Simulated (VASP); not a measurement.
# CuSi15O32 (a cell with a defect) in VASP: further runs, part 2 of 2

VASP 6.6.1.

### 3 Single point, PBE, collinear spin

File INCAR:

```
PREC     = Accurate       # precision mode
ENCUT    = 520            # plane-wave cutoff, eV
EDIFF    = 1E-6           # SCF threshold, eV
ISMEAR   = 0              # smearing method
SIGMA    = 0.01           # smearing width, eV
LREAL    = Auto         
LASPH    = True           # aspherical terms in the spheres
NELM     = 150            # most SCF steps
ALGO     = Normal         # electronic algorithm
ISIF     = 2              # what is computed and relaxed
LWAVE    = False          # write WAVECAR
LCHARG   = False          # write CHGCAR
ISPIN    = 2              # spin polarisation
MAGMOM   = 2 0 0 0 0 0 0 0 0 0 0 0 0 0 0 0 0 0 0 0 0 0 0 0 0 0 0 0 0 0 0 0 0 0 0 0 0 0 0 0 0 0 0 0 0 0 0 0 # initial moments
LORBIT   = 11             # projections on sites
LMAXMIX  = 4              # l up to which the mixer works
GGA      = PE             # functional
NELECT   = 264.0        
NBANDS   = 166            # bands
LUSENCCL = False
```

File KPOINTS:

```
Automatic mesh
0
Gamma
  2 2 2
  0.5 0.5 0.5
```

File POSCAR:

```
CuSi15O32
1.0
    5.0832710556      5.0832710556     -7.0988987737
   -5.0832710556      5.0832710556      7.0988987737
    5.0832710556     -5.0832710556      7.0988987737
Cu Si O
1 15 32
Direct
    0.7172111069      0.6086055535      0.6086055535
    0.6986007105      0.0993003553      0.0993003553
    0.1960962707      0.0921147887      0.6010513220
    0.1960962707      0.6039814819      0.0950449487
    0.5109867037      0.4593397419      0.7665496700
    0.4884432213      0.9788754837      0.2662092563
    1.0069830379      0.9868537131      0.7835715153
   -0.0066036586      0.4773171677      0.2689390767
    0.5109867037      0.5516469618      0.2444370337
    0.4884432213      0.0095677377      0.7222339651
   -0.0066036586      0.0160791738      0.2244572647
    1.0069830379      0.5201293248      0.7234115226
    0.3047281448      0.1704098687      0.1583400950
    0.3047281448      0.6343182760      0.6463880497
    0.7878344671      0.6439172335      0.1439172335
    0.7810716542      0.1405358271      0.6405358271
    0.8745963746      0.5679701381      0.5997178381
    0.8245024796      0.0362395137      0.1169181875
    0.3139607798      0.0213450572      0.6115862146
    0.3274059117      0.5475972628      0.1123396922
    0.1573607811      0.5251589864      0.4551542514
    0.2007976123      0.0901795203      0.9664339848
    0.6519058412      0.0268998892      0.4525690521
    0.6611498962      0.5207805663      0.9622157740
    0.8745963746      0.8066262365      0.7748785365
    0.8245024796      0.2882629660      0.2075842921
    0.3274059117      0.2798086489      0.7150662195
    0.3139607798      0.7926157226      0.2023745652
    0.4486064413      0.3643631746      0.2166486595
    0.4229834337      0.8246792012      0.6656961480
    0.9217649245      0.8302193500      0.1594690249
    0.9122129226      0.3264372831      0.6592120300
    0.1573607811      0.1322017947      0.2022065296
    0.2007976123      0.6106180921      0.7343636275
    0.6611498962      0.6403693300      0.1989341222
    0.6519058412      0.1250059520      0.6993367891
    0.5951955214      0.6515385175      0.4223052761
    0.5654899486      0.0734067360      0.9102404531
    0.0673871397      0.0729380593      0.4123146984
    0.0616873023      0.5751505443      0.9056615445
    0.4486064413      0.5842432667      0.7319577819
    0.4229834337      0.0983042325      0.2572872856
    0.9122129226      0.0857756396      0.7530008927
    0.9217649245      0.5915455745      0.2622958995
    0.5951955214      0.4436570038      0.6728902452
    0.5654899486      0.9920832126      0.1552494956
    0.0616873023      0.9865367581      0.6560257579
    0.0673871397      0.4944490804      0.1550724412
```

Potentials or basis: VASP PAW PBE potentials, release 64 (Cu, Si, O).

Run with:

```sh
$ cat potpaw_PBE.64/Cu/POTCAR potpaw_PBE.64/Si/POTCAR potpaw_PBE.64/O/POTCAR > POTCAR
$ mpirun -np 1 vasp_std > vasp.out
```

OUTCAR:

```text
PREC = Accurate
   ENCUT = 520
   EDIFF = 1E-6
   ISMEAR = 0
   LREAL = Auto
   LASPH = True
   NELM = 150
   ISIF = 2
   ISPIN = 2
   LORBIT = 11
   GGA = PE
   NELECT = 264.0

 ion  position               nearest neighbor table
   1  0.717  0.609  0.609-  25 1.87  17 1.87  45 1.87  37 1.87
   2  0.699  0.099  0.099-  38 1.62  46 1.62  26 1.62  18 1.62   6 3.14  10 3.14
   3  0.196  0.092  0.601-  47 1.62  27 1.62  19 1.63  39 1.63   5 3.10   7 3.12  10 3.13
   4  0.196  0.604  0.095-  40 1.62  20 1.62  28 1.63  48 1.63   9 3.10  12 3.12   6 3.13
   5  0.511  0.459  0.767-  45 1.60  24 1.63  41 1.64  27 1.64   3 3.10
   6  0.488  0.979  0.266-  23 1.62  42 1.62  28 1.62  46 1.63  16 3.12   4 3.13   2 3.14
   7  0.007  0.987  0.784-  25 1.61  47 1.63  43 1.63  22 1.64   3 3.12  13 3.15
   8  0.993  0.477  0.269-  21 1.62  48 1.62  44 1.62  26 1.63  15 3.11
   9  0.511  0.552  0.244-  37 1.60  35 1.63  29 1.64  20 1.64   4 3.10
  10  0.488  0.010  0.722-  36 1.62  30 1.62  19 1.62  38 1.63  16 3.12   3 3.13   2 3.14
  11  0.993  0.016  0.224-  33 1.62  39 1.62  31 1.62  18 1.63  15 3.11
  12  0.007  0.520  0.723-  17 1.61  40 1.63  32 1.63  34 1.64   4 3.12  14 3.15
  13  0.305  0.170  0.158-  29 1.62  22 1.62  33 1.63  42 1.63   7 3.15
  14  0.305  0.634  0.646-  41 1.62  34 1.62  21 1.63  30 1.63  12 3.15
  15  0.788  0.644  0.144-  24 1.61  35 1.61  44 1.63  31 1.63   8 3.11  11 3.11
  16  0.781  0.141  0.641-  43 1.61  32 1.61  36 1.63  23 1.63   6 3.12  10 3.12
  17  0.875  0.568  0.600-  12 1.61   1 1.87
  18  0.825  0.036  0.117-   2 1.62  11 1.63
[... 28 lines left out ...]
  47  0.062  0.987  0.656-   3 1.62   7 1.63
  48  0.067  0.494  0.155-   8 1.62   4 1.63

  LATTYP: Found a body centered tetragonal cell.
 ALAT       =    10.1665421112
 C/A-ratio  =     1.3965217861

  Lattice vectors:

 A1 = (   5.0832710556,  -5.0832710556,  -7.0988987737)
 A2 = (  -5.0832710556,   5.0832710556,  -7.0988987737)
 A3 = (   5.0832710556,   5.0832710556,   7.0988987737)

Analysis of symmetry for initial positions (statically):
[... 710 lines left out ...]
    143       8.4206      0.00000
    144       8.4363      0.00000
 Fermi energy:         0.9803632766

 spin component 2

 k-point     1 :       0.2500    0.2500    0.2500
  band No.  band energies     occupation
      1     -19.5932      1.00000
      2     -19.5214      1.00000
      3     -19.3892      1.00000
      4     -19.3264      1.00000
      5     -19.1328      1.00000
      6     -19.0649      1.00000
[... 430 lines left out ...]
    143       8.4194      0.00000
    144       8.4340      0.00000
 [bands above 144 left out]

------------------------ aborting loop because EDIFF is reached ----------------------------------------

  FORCE on cell =-STRESS in cart. coord.  units (eV):
  Direction    XX          YY          ZZ          XY          YZ          ZX
  --------------------------------------------------------------------------------------
  -------------------------------------------------------------------------------------
  Total        9.3910824      9.3910824      6.8524680     -1.0155379     -0.7718923      0.7720168
  in kB       20.5063669     20.5063669     14.9630486     -2.2175285     -1.6855040      1.6857758
  external PRESSURE =      18.6585941 kB  Pullay stress =       0.0000000 kB

 VOLUME and BASIS-vectors are now :
 -----------------------------------------------------------------------------
  energy-cutoff  :      520.00
  volume of cell :      733.73
      direct lattice vectors                 reciprocal lattice vectors
     5.083271056  5.083271056 -7.098898774     0.098361861  0.098361861  0.000000000
    -5.083271056  5.083271056  7.098898774     0.000000000  0.098361861  0.070433460
     5.083271056 -5.083271056  7.098898774     0.098361861  0.000000000  0.070433460

 POSITION                                       TOTAL-FORCE (eV/Angst)
 -----------------------------------------------------------------------------------
      3.64578      3.64578      3.54945         0.024458      0.024458      0.000000
      3.55118      3.55118     -3.54945        -0.016446     -0.016446      0.000000
      3.58387     -1.59025      3.52865        -0.031379     -0.023198     -0.036875
     -1.59025      3.58387      3.57025        -0.023198     -0.031379      0.036875
      4.15912      1.03585      5.07502         0.011850     -0.006251      0.090564
     -1.13979      6.10556      5.37132         0.017810     -0.006777      0.001374
[... 40 lines left out ...]
     -1.36650      1.99365     11.22247         0.006308     -0.005727      0.018999
     -1.38260      2.06769      4.13251         0.001335      0.012986      0.001044
 -----------------------------------------------------------------------------------
    total drift:                               -0.004657     -0.004660      0.000025

  FREE ENERGIE OF THE ION-ELECTRON SYSTEM (eV)
  ---------------------------------------------------
  free  energy   TOTEN  =      -367.0397986119 eV

  energy  without entropy=     -367.0397986119  energy(sigma->0) =     -367.03979861

 total charge

# of ion       s       p       d       tot
------------------------------------------
    1        0.399   0.505   8.964   9.869
    2        0.637   0.985   0.000   1.622
    3        0.639   0.983   0.000   1.622
    4        0.639   0.983   0.000   1.622
    5        0.648   0.985   0.000   1.633
    6        0.638   0.985   0.000   1.623
[... 40 lines left out ...]
   47        1.548   3.690   0.000   5.237
   48        1.546   3.694   0.000   5.240
--------------------------------------------------
tot         59.566 132.730   8.964 201.261

 magnetization (x)

# of ion       s       p       d       tot
------------------------------------------
    1       -0.002   0.007   0.001   0.006
    2       -0.000  -0.000   0.000  -0.000
    3        0.000   0.000   0.000   0.000
    4        0.000   0.000   0.000   0.000
    5        0.002   0.002   0.000   0.004
    6       -0.000  -0.000   0.000  -0.000
[... 40 lines left out ...]
   47        0.000   0.002   0.000   0.002
   48        0.000   0.000   0.000   0.000
--------------------------------------------------
tot          0.000  -0.002   0.001  -0.001
```

OSZICAR:

```text
N       E                     dE             d eps       ncg     rms          rms(c)
DAV:   1     0.226583871946E+04    0.22658E+04   -0.13020E+05  1992   0.148E+03
DAV:   2    -0.150606029754E+03   -0.24164E+04   -0.23166E+04  2420   0.368E+02
[... 15 lines left out ...]
DAV:  18    -0.367039956420E+03   -0.38557E-04   -0.62241E-04  3040   0.163E-01    0.109E-01
DAV:  19    -0.367039846330E+03    0.11009E-03   -0.16667E-04  3104   0.940E-02    0.578E-02
DAV:  20    -0.367039813871E+03    0.32459E-04   -0.25947E-04  2888   0.564E-02    0.447E-02
DAV:  21    -0.367039805220E+03    0.86513E-05   -0.76995E-05  2992   0.670E-02    0.283E-02
DAV:  22    -0.367039796467E+03    0.87527E-05   -0.39755E-05  3000   0.432E-02    0.152E-02
DAV:  23    -0.367039798431E+03   -0.19634E-05   -0.14266E-05  2856   0.284E-02    0.101E-02
DAV:  24    -0.367039798612E+03   -0.18136E-06   -0.20870E-06  1800   0.142E-02
   1 F= -.36703980E+03 E0= -.36703980E+03  d E =-.666067E-50  mag=    -0.0001
```

stdout:

```text
Offloading initialized ...    1 GPUs detected
 POSCAR found type information on POSCAR CuSiO
 POSCAR found :  3 types and      48 ions
 scaLAPACK will be used selectively (only on CPU)
 LDA part: xc-table for (Slater+PW92), standard interpolation
 POSCAR, INCAR and KPOINTS ok, starting setup
 FFT: planning ... GRIDC
 FFT: planning ... GRID_SOFT
 FFT: planning ... GRID
 WAVECAR not read
 entering main loop
 the old and the new charge density differ
 old charge density:   263.00000 new  264.00000
    0.596E+01
```

Run time: 3.4 min. Hardware: 1 × NVIDIA H100 80GB with 1 thread of Intel Xeon 8481C, shared host; peak memory 2 GiB.

Results:

```yaml
Free_energy: -367.0398 eV
Largest_force: 0.137 eV/Å
Net_moment: 0.00 μB per cell
Site_moments: Cu +0.01; Si -0.00, +0.00 (each value once); O +0.12, +0.00, -0.01, -0.00, +0.01, -0.12 (each value once) μB
Valence_electrons_inside_the_program's_atomic_spheres: Cu 9.87; Si 1.62, 1.63 (each value once); O 5.07, 5.24, 5.23, 5.09, 5.25 (each value once)
```

Forces on the atoms (eV/Å):
```
Cu   0.024  0.024  0.000
Si  -0.016 -0.016  0.000
Si  -0.031 -0.023 -0.037
Si  -0.023 -0.031  0.037
Si   0.012 -0.006  0.091
Si   0.018 -0.007  0.001
Si  -0.001  0.039  0.031
Si   0.011 -0.027  0.001
Si  -0.006  0.012 -0.091
Si  -0.007  0.018 -0.001
Si  -0.027  0.011 -0.001
Si   0.039 -0.001 -0.031
Si   0.028  0.023  0.008
Si   0.023  0.028 -0.008
Si   0.027  0.027  0.000
Si  -0.005 -0.005  0.000
O   -0.007  0.019 -0.057
O    0.005  0.005  0.004
O   -0.010 -0.001  0.016
O    0.010  0.002 -0.001
O   -0.003  0.004  0.004
O   -0.008  0.006 -0.007
O   -0.004  0.004  0.004
O   -0.015 -0.004  0.000
O    0.019 -0.007  0.057
O    0.005  0.005 -0.004
O    0.002  0.010  0.001
O   -0.001 -0.010 -0.016
O   -0.016  0.014  0.014
O   -0.002 -0.009  0.002
O    0.003 -0.009  0.002
O    0.006  0.004  0.011
O    0.004 -0.003 -0.004
O    0.006 -0.008  0.007
O   -0.004 -0.015  0.000
O    0.004 -0.004 -0.004
O   -0.095  0.020  0.097
O   -0.003  0.001 -0.007
O    0.013  0.001 -0.001
O   -0.006  0.006 -0.019
O    0.014 -0.016 -0.014
O   -0.009 -0.002 -0.002
O    0.004  0.006 -0.011
O   -0.009  0.003 -0.002
O    0.020 -0.095 -0.097
O    0.001 -0.003  0.007
O    0.006 -0.006  0.019
O    0.001  0.013  0.001
```

Caveat: the cell carries a net charge on a neutralising background, which shifts energy and pressure; the cell is charged against a uniform background, so pressure and absolute levels hang on convention.
